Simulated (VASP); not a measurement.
# TaGe3W2 (P4/mmm) in VASP: a series of runs, part 2 of 2

VASP 6.6.1. The steps go on from the part before.

### Step 4. Single point, PBE

INCAR

```
PREC     = Accurate       # precision mode
ENCUT    = 500            # plane-wave cutoff, eV
EDIFF    = 1E-6           # SCF threshold, eV
ISMEAR   = 0              # smearing method
SIGMA    = 0.2            # smearing width, eV
LREAL    = F              # projectors in reciprocal space
LASPH    = T              # aspherical terms in the spheres
NELM     = 120            # most SCF steps
ALGO     = Normal         # electronic algorithm
ISIF     = 2              # what is computed and relaxed
LWAVE    = F              # write WAVECAR
LCHARG   = F              # write CHGCAR
GGA      = PE             # functional
NBANDS   = 50             # bands
GGA_COMPAT= F
```

KPOINTS

```
regular mesh
0
Gamma
  5 5 2
```

POSCAR

```
TaGe3W2
1.0
    3.4317369586      0.0000000000      0.0000000000
    0.0000000000      3.4317369586      0.0000000000
    0.0000000000      0.0000000000      8.4622631619
Ta Ge W
1 3 2
Direct
    0.0000000000      0.0000000000      0.0000000000
    0.0000000000      0.0000000000      0.6800261871
    0.0000000000      0.0000000000      0.3199738129
    0.5000000000      0.5000000000      0.5000000000
    0.5000000000      0.5000000000      0.1928426385
    0.5000000000      0.5000000000      0.8071573615
```

Potentials or basis: VASP PAW PBE potentials, release 64 (Ta_pv, Ge_d, W_sv).

Started as:

```console
$ cat potpaw_PBE.64/Ta_pv/POTCAR potpaw_PBE.64/Ge_d/POTCAR potpaw_PBE.64/W_sv/POTCAR > POTCAR
$ mpirun -np 1 vasp_std > vasp.out
```

OUTCAR:

```text
PREC = Accurate
   ENCUT = 500
   EDIFF = 1E-6
   ISMEAR = 0
   LREAL = F
   LASPH = T
   NELM = 120
   ISIF = 2
   GGA = PE

 ion  position               nearest neighbor table
   1  0.000  0.000  0.000-   2 2.71   3 2.71   5 2.92   6 2.92   5 2.92   6 2.92   5 2.92   6 2.92
                             5 2.92   6 2.92
   2  0.000  0.000  0.680-   6 2.65   6 2.65   6 2.65   6 2.65   1 2.71   4 2.87   4 2.87   4 2.87
                             4 2.87
   3  0.000  0.000  0.320-   5 2.65   5 2.65   5 2.65   5 2.65   1 2.71   4 2.87   4 2.87   4 2.87
                             4 2.87
   4  0.500  0.500  0.500-   5 2.60   6 2.60   2 2.87   3 2.87   2 2.87   3 2.87   2 2.87   3 2.87
                             2 2.87   3 2.87
   5  0.500  0.500  0.193-   4 2.60   3 2.65   3 2.65   3 2.65   3 2.65   1 2.92   1 2.92   1 2.92
                             1 2.92   6 3.26
   6  0.500  0.500  0.807-   4 2.60   2 2.65   2 2.65   2 2.65   2 2.65   1 2.92   1 2.92   1 2.92
                             1 2.92   5 3.26

  LATTYP: Found a simple tetragonal cell.
 ALAT       =     3.4317369586
 C/A-ratio  =     2.4658833891

  Lattice vectors:

 A1 = (   3.4317369586,   0.0000000000,   0.0000000000)
 A2 = (   0.0000000000,   3.4317369586,   0.0000000000)
 A3 = (   0.0000000000,   0.0000000000,   8.4622631619)

Analysis of symmetry for initial positions (statically):
=====================================================================
 Subroutine PRICEL returns:
 Original cell was already a primitive cell.

 Routine SETGRP: Setting up the symmetry group for a
 simple tetragonal supercell.

 Subroutine GETGRP returns: Found 16 space group operations
 (whereof 16 operations were pure point group operations)
 out of a pool of 16 trial point group operations.

The static configuration has the point symmetry D_4h.

Analysis of symmetry for dynamics (positions and initial velocities):
=====================================================================
 Subroutine PRICEL returns:
 Original cell was already a primitive cell.

 Routine SETGRP: Setting up the symmetry group for a
 simple tetragonal supercell.
[... 124 lines left out ...]
   LORBIT       =      0    0 simple, 1 ext, 2 COOP (PROOUT), +10 PAW based schemes
   GGA     = PE    functional components
   LHFCALC =     F    Hartree Fock is set to
   AEXX    =    0.0000 exact exchange contribution
   IVDW    =     0    specifies the selected vdW correction
   LEPSILON=     F    determine dielectric tensor
   LRPA    =     F    only Hartree local field effects (RPA)
 non-spin polarized calculation
 Gauss-broadening in eV      SIGMA  =   0.20
  energy-cutoff  :      500.00
  volume of cell :       99.66
 maximum number of plane-waves:      2547
 NGX is ok and might be reduce to    28

 number of electron      81.0000048 magnetization

 Free energy of the ion-electron system (eV)
  ---------------------------------------------------
  ext. energy  EPLUGINS =         0.00000000
  ---------------------------------------------------
  free energy    TOTEN  =       -50.24521788 eV

  energy without entropy =      -50.17198522  energy(sigma->0) =      -50.20860155

 E-fermi :   9.0484     XC(G=0): -12.5947

 val. band max:        9.0127897954   @ k =   0.0000   0.0000   0.0000
 cond. band min:       9.0518728125   @ k =   0.2000   0.2000   0.5000
 fundamental gap:      0.0390830171
 Fermi energy:         9.0484049201

 k-point     1 :       0.0000    0.0000    0.0000
  band No.  band energies     occupation
      1     -65.1759      2.00000
      2     -65.1733      2.00000
      3     -29.4152      2.00000
      4     -29.4152      2.00000
      5     -29.4000      2.00000
      6     -29.4000      2.00000
[... 625 lines left out ...]
     49      12.5496      0.00000
     50      13.1564      0.00000

------------------------ aborting loop because EDIFF is reached ----------------------------------------

  FORCE on cell =-STRESS in cart. coord.  units (eV):
  Direction    XX          YY          ZZ          XY          YZ          ZX
  --------------------------------------------------------------------------------------
  -------------------------------------------------------------------------------------
  Total        0.3922258      0.3922258      0.3214952      0.0000000      0.0000000     -0.0000000
  in kB        6.3056839      6.3056839      5.1685722      0.0000000      0.0000000     -0.0000000
  external PRESSURE =       5.9266466 kB  Pullay stress =       0.0000000 kB

 VOLUME and BASIS-vectors are now :
 -----------------------------------------------------------------------------
  energy-cutoff  :      500.00
  volume of cell :       99.66
      direct lattice vectors                 reciprocal lattice vectors
     3.431736959  0.000000000  0.000000000     0.291397625  0.000000000  0.000000000
     0.000000000  3.431736959  0.000000000     0.000000000  0.291397625  0.000000000
     0.000000000  0.000000000  8.462263162     0.000000000  0.000000000  0.118171697

 POSITION                                       TOTAL-FORCE (eV/Angst)
 -----------------------------------------------------------------------------------
      0.00000      0.00000      0.00000        -0.000000     -0.000000     -0.000000
      0.00000      0.00000      5.75456        -0.000000     -0.000000     -0.036446
      0.00000      0.00000      2.70770        -0.000000     -0.000000      0.036446
      1.71587      1.71587      4.23113        -0.000000     -0.000000     -0.000000
      1.71587      1.71587      1.63189         0.000000      0.000000     -0.032345
      1.71587      1.71587      6.83038        -0.000000      0.000000      0.032345
 -----------------------------------------------------------------------------------
    total drift:                                0.000000      0.000000      0.000000

  FREE ENERGIE OF THE ION-ELECTRON SYSTEM (eV)
  ---------------------------------------------------
  free  energy   TOTEN  =       -50.2452178831 eV

  energy  without entropy=      -50.1719852184  energy(sigma->0) =      -50.20860155
```

OSZICAR:

```text
N       E                     dE             d eps       ncg     rms          rms(c)
DAV:   1     0.966291963703E+03    0.96629E+03   -0.39318E+04  1582   0.379E+03
DAV:   2     0.957930955951E+02   -0.87050E+03   -0.84250E+03  1200   0.899E+02
DAV:   3    -0.434168973480E+02   -0.13921E+03   -0.13233E+03  1330   0.229E+02
DAV:   4    -0.521245825445E+02   -0.87077E+01   -0.84445E+01  1508   0.591E+01
DAV:   5    -0.523517844713E+02   -0.22720E+00   -0.22581E+00  1464   0.103E+01    0.296E+01
DAV:   6    -0.506952044973E+02    0.16566E+01   -0.41295E+00  1508   0.139E+01    0.109E+01
DAV:   7    -0.504224491468E+02    0.27276E+00   -0.18765E+00  1520   0.791E+00    0.430E+00
DAV:   8    -0.502572603219E+02    0.16519E+00   -0.69783E-01  1438   0.454E+00    0.998E-01
DAV:   9    -0.502480114750E+02    0.92488E-02   -0.54848E-02  1692   0.141E+00    0.559E-01
DAV:  10    -0.502452102133E+02    0.28013E-02   -0.10521E-02  1526   0.779E-01    0.266E-01
DAV:  11    -0.502452112815E+02   -0.10682E-05   -0.16501E-03  1662   0.457E-01    0.666E-02
DAV:  12    -0.502452161127E+02   -0.48312E-05   -0.17395E-04  1580   0.139E-01    0.333E-02
DAV:  13    -0.502452179489E+02   -0.18362E-05   -0.40037E-05  1526   0.794E-02    0.496E-03
DAV:  14    -0.502452178831E+02    0.65802E-07   -0.36797E-06  1128   0.137E-02
   1 F= -.50245218E+02 E0= -.50208602E+02  d E =-.732327E-01
```

stdout:

```text
POSCAR found type information on POSCAR TaGeW
 POSCAR found :  3 types and       6 ions
 scaLAPACK will be used
 LDA part: xc-table for (Slater+PW92), standard interpolation
 POSCAR, INCAR and KPOINTS ok, starting setup
 FFT: planning ... GRIDC
 FFT: planning ... GRID_SOFT
 FFT: planning ... GRID
 WAVECAR not read
 entering main loop
```

It took 45 s on 1 thread of Intel Xeon 8481C, shared host; peak memory 0.24 GiB.

What came out:

* Free energy: -50.2452 eV
* Pressure: 0.6 GPa
* Largest force: 0.036 eV/Å
* Band gap on the k mesh: zero (an odd number of electrons rules out a gap without spin polarisation)

Forces in eV/Å, atoms in the order of the input:
```
Ta   0.000  0.000  0.000
Ge   0.000  0.000 -0.036
Ge   0.000  0.000  0.036
Ge   0.000  0.000  0.000
W    0.000  0.000 -0.032
W    0.000  0.000  0.032
```

Caveat: the k points lie up to 0.37 Å⁻¹ apart, too coarse for converged energies and pressures of a metal; spin-orbit coupling is left out, which moves the levels of the heavy elements; an odd number of electrons without spin polarisation forces a metal; a magnetic or distorted state may lie lower.

### Step 5. Single point, PBE

This run uses another cell than the first one, of 15.78 Å³/atom.

INCAR

```
PREC = Accurate
ENCUT = 500
EDIFF = 1E-6
ISMEAR = 0
SIGMA = 0.2
LREAL = F
LASPH = T
NELM = 120
ALGO = Normal
ISIF = 2
LWAVE = F
LCHARG = F
GGA = PE
NBANDS = 50
GGA_COMPAT = F
```

KPOINTS

```
Automatic mesh
0
Gamma
  5 5 2
```

POSCAR

```
TaGe3W2
1.0
    3.1279155548      0.0000000000      0.0000000000
    0.0000000000      3.1279155548      0.0000000000
    0.0000000000      0.0000000000      9.6784642963
Ta Ge W
1 3 2
Direct
    0.5000000000      0.5000000000      0.5000000000
    0.0000000000      0.0000000000      0.0000000000
    0.0000000000      0.0000000000      0.6814108698
    0.0000000000      0.0000000000      0.3185891302
    0.5000000000      0.5000000000      0.8385564653
    0.5000000000      0.5000000000      0.1614435347
```

Started as:

```console
$ cat potpaw_PBE.64/Ta_pv/POTCAR potpaw_PBE.64/Ge_d/POTCAR potpaw_PBE.64/W_sv/POTCAR > POTCAR
$ mpirun -np 1 vasp_std > vasp.out
```

Wall time 38 s (1 thread of Intel Xeon 8481C, shared host); peak memory 0.22 GiB.

It converged, with:

```
Free energy            : -49.6733 eV
Pressure               : 0.1 GPa
Largest force          : 0.064 eV/Å
Band gap on the k mesh : zero (an odd number of electrons rules out a gap without spin polarisation)
```

Forces on the atoms (eV/Å):
```
Ta   0.000  0.000  0.000
Ge   0.000  0.000  0.000
Ge   0.000  0.000 -0.003
Ge   0.000  0.000  0.003
W    0.000  0.000 -0.064
W    0.000  0.000  0.064
```

Stress tensor (GPa, compression positive):
```
 0.34  0.00  0.00
 0.00  0.34  0.00
 0.00  0.00 -0.24
```

Levels at points of the mesh, in eV from the Fermi level:
```tsv
k point	band 39	band 40	band 41	band 42	band 43	band 44
(0.00, 0.00, 0.00)	-0.76	1.64	1.71	1.84	1.85	1.94
(0.00, 0.00, 0.50)	0.02	0.53	0.53	0.69	1.20	1.71
```

Caveat: the k points lie up to 0.40 Å⁻¹ apart, too coarse for converged energies and pressures of a metal; spin-orbit coupling is left out, which moves the levels of the heavy elements; an odd number of electrons without spin polarisation forces a metal; a magnetic or distorted state may lie lower.

### Step 6. Overview

```csv
cell,k mesh,smearing,gap on the mesh (eV),pressure (GPa),largest force (eV/Å)
"a = 3.432, b = 3.432, c = 8.462 Å, 6 atoms, atomic positions A",6 × 6 × 2,gaussian 0.1 eV,none,0.1,0.07
"a = 3.132, b = 3.132, c = 9.647 Å, 6 atoms, atomic positions B",5 × 5 × 2,gaussian 0.2 eV,none,0.2,0.03
"a = 3.432, b = 3.432, c = 8.462 Å, 6 atoms, atomic positions A",5 × 5 × 2,gaussian 0.2 eV,none,0.6,0.04
"a = 3.128, b = 3.128, c = 9.678 Å, 6 atoms, atomic positions C",5 × 5 × 2,gaussian 0.2 eV,none,0.1,0.06
```

Alike in all rows: task single point; level PBE; potentials or basis VASP PAW PBE potentials, release 64 (Ta_pv, Ge_d, W_sv); no spin polarisation; cutoff (eV) 500.

Caveats: all runs use coarse meshes; spin-orbit coupling is left out, which moves the levels of the heavy elements; an odd number of electrons without spin polarisation forces a metal; a magnetic or distorted state may lie lower.

Total energies depend on the potentials used, so only differences within one code and one set of settings carry meaning.

The gap in the log of VASP goes by the Fermi energy; the results here count the filled bands.